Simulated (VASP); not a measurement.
A run of VASP 6.6.1 is set up as follows.

File INCAR:

```
SYSTEM = GaWSeSN
PREC = Accurate
ENCUT = 520
EDIFF = 1E-6
ISMEAR = 0
SIGMA = 0.04
LREAL = .False.
LASPH = .True.
NELM = 120
ALGO = Normal
ISIF = 2
LWAVE = .False.
LCHARG = .False.
LDIPOL = .True.
IDIPOL = 3
DIPOL = 0.5 0.5 0.514
GGA = PS
IVDW = 13
NBANDS = 30
GGA_COMPAT = .False.
NELMDL = -8
```

KPOINTS

```
Automatic mesh
0
Gamma
  12 12 1
  0 0 0
```

The input POSCAR:

```
GaWSeSN
1.0
    3.1835515488      0.0000000000      0.0000000000
   -1.5917757744      2.7570365155      0.0000000000
    0.0000000000      0.0000000000     21.4000000000
S W Se Ga N
1 1 1 1 1
Direct
    0.6666666667      0.3333333333      0.3507718553
    0.3333333333      0.6666666667      0.4227556326
    0.6666666667      0.3333333333      0.5027439262
    0.3333333333      0.6666666667      0.6471060459
    0.0000000000      0.0000000000      0.6481178671
```

Potentials or basis: VASP PAW PBE potentials, release 64 (S, W_sv, Se, Ga_d, N).

Command:

```bash
$ cat potpaw_PBE.64/S/POTCAR potpaw_PBE.64/W_sv/POTCAR potpaw_PBE.64/Se/POTCAR potpaw_PBE.64/Ga_d/POTCAR potpaw_PBE.64/N/POTCAR > POTCAR
$ mpirun -np 1 vasp_std > vasp.out
```

(1) Estimate the band gap on the k mesh.

(2) Estimate the dispersion energy per atom.

## Answers

(1) 1.77 eV (least direct gap 1.87 eV).

(2) -0.191 eV.

Caveat: spin-orbit coupling is left out, which moves the levels of the heavy elements.

Timing: the PBEsol+D4 single point behind this (5 atoms in its input) took 3.1 min of wall time on one MPI rank of Intel Xeon 8481C. The host was shared with other jobs, which can slow a run.
